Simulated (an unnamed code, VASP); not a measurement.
# P in VASP and in the unnamed code

```
P
1.0
    -2.04733    2.04733    1.07740
     2.04733   -2.04733    1.07740
     2.04733    2.04733   -1.07740
P
2
Direct
  0.62500 0.87500 0.75000
  0.37500 0.12500 0.25000
```

Change from the starting cell: volume scaled by 0.6, LAPW.

Alike in both runs: task single point; functional PBE; k mesh 18 × 18 × 18; occupations fermi-dirac, width 0.1 eV; no spin polarisation.

|  | VASP | unnamed code |
| --- | --- | --- |
| version | VASP 6.6.1 | unnamed code |
| potentials or method | VASP PAW PBE potentials, release 64 (P), cutoff 520 eV | all-electron LAPW, scalar-relativistic |

```tsv
	VASP	unnamed code	unnamed code less VASP
pressure (GPa)	118.3	120.3	+1.95
traceless stress, the component that is largest in VASP (GPa)	0.02	0.21	+0.190
```

Both programs put the cell under a high pressure, so it lies far from rest at this level. The unnamed code ran all-electron here, and VASP with PAW potentials.

Noted on VASP's run: the cell as given lies far from equilibrium.

Time and hardware:

- unnamed code: 19 s of wall time on 1 thread of an Intel Xeon 6975P-C (Granite Rapids), started by `dft run input.yaml --threads 1 --pin off --max-ram 2048MiB --backend cpu --events-out ev --progress --plain --runs-dir out`.

Each run was timed once on a shared host, so it is rough. A run may also have computed things that aren't shown. The unnamed code was a development build.
